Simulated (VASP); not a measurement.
# SnO (rocksalt type) (Fm-3m) in VASP: further runs, part 2 of 2

VASP 6.6.1. Earlier steps stand in the parts before.

## (4) Single point, PBE (volume scaled by 1.05)

Input file INCAR:

```
SYSTEM = SnO
PREC = Accurate
ENCUT = 520
EDIFF = 1E-6
ISMEAR = -1
SIGMA = 0.03
LREAL = .FALSE.
LASPH = .TRUE.
NELM = 100
ALGO = Normal
ISIF = 2
LWAVE = .FALSE.
LCHARG = .FALSE.
GGA = PE
NBANDS = 17
```

Input file KPOINTS:

```
Automatic mesh
0
G
  14 14 14
  0 0 0
```

Input file POSCAR:

```
SnO
1.0
    0.0000000000      2.6009402579      2.6009402579
    2.6009402579      0.0000000000      2.6009402579
    2.6009402579      2.6009402579      0.0000000000
Sn O
1 1
Direct
    0.0000000000      0.0000000000      0.0000000000
    0.5000000000      0.5000000000      0.5000000000
```

Potentials or basis: VASP PAW PBE potentials, release 64 (Sn_d, O).

The run is started by

```bash
> cat potpaw_PBE.64/Sn_d/POTCAR potpaw_PBE.64/O/POTCAR > POTCAR
> mpirun -np 1 vasp_std > vasp.out
```

OUTCAR:

```text
SYSTEM = SnO
   PREC = Accurate
   ENCUT = 520
   EDIFF = 1E-6
   ISMEAR = -1
   LREAL = .FALSE.
   LASPH = .TRUE.
   NELM = 100
   ISIF = 2
   GGA = PE

 ion  position               nearest neighbor table
   1  0.000  0.000  0.000-   2 2.60   2 2.60   2 2.60   2 2.60   2 2.60   2 2.60
   2  0.500  0.500  0.500-   1 2.60   1 2.60   1 2.60   1 2.60   1 2.60   1 2.60

  LATTYP: Found a face centered cubic cell.
 ALAT       =     5.2018805158

  Lattice vectors:

 A1 = (   0.0000000000,   2.6009402579,   2.6009402579)
 A2 = (   2.6009402579,   0.0000000000,   2.6009402579)
 A3 = (   2.6009402579,   2.6009402579,   0.0000000000)

Analysis of symmetry for initial positions (statically):
=====================================================================
 Subroutine PRICEL returns:
 Original cell was already a primitive cell.

 Routine SETGRP: Setting up the symmetry group for a
 face centered cubic supercell.

 Subroutine GETGRP returns: Found 48 space group operations
 (whereof 48 operations were pure point group operations)
[... 156 lines left out ...]
  ---------------------------------------------------
  ext. energy  EPLUGINS =         0.00000000
  ---------------------------------------------------
  free energy    TOTEN  =       -10.45342108 eV

  energy without entropy =      -10.45268195  energy(sigma->0) =      -10.45305152

 E-fermi :   6.9450     XC(G=0): -10.4580

 val. band max:        6.9286510685   @ k =  -0.4286   0.1429   0.0714
 cond. band min:       6.9599210408   @ k =  -0.4286   0.1429   0.0714
 fundamental gap:      0.0312699723
 Fermi energy:         6.9449922460

 k-point     1 :       0.0000    0.0000    0.0000
  band No.  band energies     occupation
      1     -14.6303      2.00000
      2     -14.6303      2.00000
      3     -14.6303      2.00000
      4     -14.5712      2.00000
      5     -14.5712      2.00000
      6     -11.2404      2.00000
[... 457 lines left out ...]
      4     -14.5961      2.00000
      5     -14.5590      2.00000
      6     -10.9224      2.00000
[... 9 lines left out ...]
     16      20.1180      0.00000
     17      22.3146      0.00000

 [... further k-points ...]
[... 5 lines left out ...]
  --------------------------------------------------------------------------------------
  -------------------------------------------------------------------------------------
  Total       -0.8825156     -0.8825156     -0.8825156      0.0000000     -0.0000000      0.0000000
  in kB      -40.1801765    -40.1801765    -40.1801765      0.0000000     -0.0000000      0.0000000
  external PRESSURE =     -40.1801765 kB  Pullay stress =       0.0000000 kB

 VOLUME and BASIS-vectors are now :
 -----------------------------------------------------------------------------
  energy-cutoff  :      520.00
  volume of cell :       35.19
      direct lattice vectors                 reciprocal lattice vectors
     0.000000000  2.600940258  2.600940258    -0.192238172  0.192238172  0.192238172
     2.600940258  0.000000000  2.600940258     0.192238172 -0.192238172  0.192238172
     2.600940258  2.600940258  0.000000000     0.192238172  0.192238172 -0.192238172

 POSITION                                       TOTAL-FORCE (eV/Angst)
 -----------------------------------------------------------------------------------
      0.00000      0.00000      0.00000        -0.000000      0.000000     -0.000000
      2.60094      2.60094      2.60094         0.000000     -0.000000      0.000000
 -----------------------------------------------------------------------------------
    total drift:                                0.000000      0.000000      0.000000

  FREE ENERGIE OF THE ION-ELECTRON SYSTEM (eV)
  ---------------------------------------------------
  free  energy   TOTEN  =       -10.4534210843 eV

  energy  without entropy=      -10.4526819488  energy(sigma->0) =      -10.45305152
```

OSZICAR:

```text
N       E                     dE             d eps       ncg     rms          rms(c)
DAV:   1     0.149971936713E+03    0.14997E+03   -0.10309E+04  3648   0.171E+03
DAV:   2     0.224304354933E+01   -0.14773E+03   -0.14042E+03  3866   0.394E+02
DAV:   3    -0.121009600738E+02   -0.14344E+02   -0.14261E+02  4065   0.106E+02
DAV:   4    -0.124158701145E+02   -0.31491E+00   -0.31471E+00  4432   0.168E+01
DAV:   5    -0.124237011185E+02   -0.78310E-02   -0.78304E-02  4779   0.255E+00    0.832E+00
DAV:   6    -0.108183775953E+02    0.16053E+01   -0.13644E+01  4287   0.432E+01    0.554E+00
DAV:   7    -0.104742905178E+02    0.34409E+00   -0.25072E+00  4275   0.820E+00    0.139E+00
DAV:   8    -0.104536308790E+02    0.20660E-01   -0.18894E-01  3752   0.334E+00    0.267E-01
DAV:   9    -0.104531751988E+02    0.45568E-03   -0.45770E-03  4504   0.572E-01    0.115E-01
DAV:  10    -0.104535312949E+02   -0.35610E-03   -0.10239E-03  4563   0.393E-01    0.719E-02
DAV:  11    -0.104534277469E+02    0.10355E-03   -0.14506E-04  4710   0.151E-01    0.165E-02
DAV:  12    -0.104534215476E+02    0.61993E-05   -0.22535E-05  4606   0.602E-02    0.468E-03
DAV:  13    -0.104534210843E+02    0.46332E-06   -0.31019E-06  2921   0.122E-02
   1 F= -.10453421E+02 E0= -.10453052E+02  d E =-.739136E-03
```

It took 38 s on 1 thread of Intel Xeon 6975P-C (Granite Rapids), shared host; peak memory 0.19 GiB.

What came out:

```yaml
Free_energy: -10.4534 eV
Pressure: -4.0 GPa
Band_gap_on_the_k_mesh: 0.03 eV, direct
```

Caveat: spin-orbit coupling is left out, which moves the levels of the heavy elements.

## (5) Summary

| cell | gap on the mesh (eV) | pressure (GPa) |
| --- | --- | --- |
| a = 3.619 Å, angles 60.0°, 2 atoms | 0.12 | -0.1 |
| a = 3.649 Å, angles 60.0°, 2 atoms | 0.05 | -2.2 |
| a = 3.678 Å, angles 60.0°, 2 atoms | 0.03 | -4.0 |

Alike in all rows: task single point; level PBE; potentials or basis VASP PAW PBE potentials, release 64 (Sn_d, O); no spin polarisation; k mesh 14 × 14 × 14; cutoff (eV) 520; smearing fermi-dirac 0.03 eV.

Caveats: spin-orbit coupling is left out, which moves the levels of the heavy elements.

Total energies depend on the potentials used, so only differences within one code and one set of settings carry meaning.
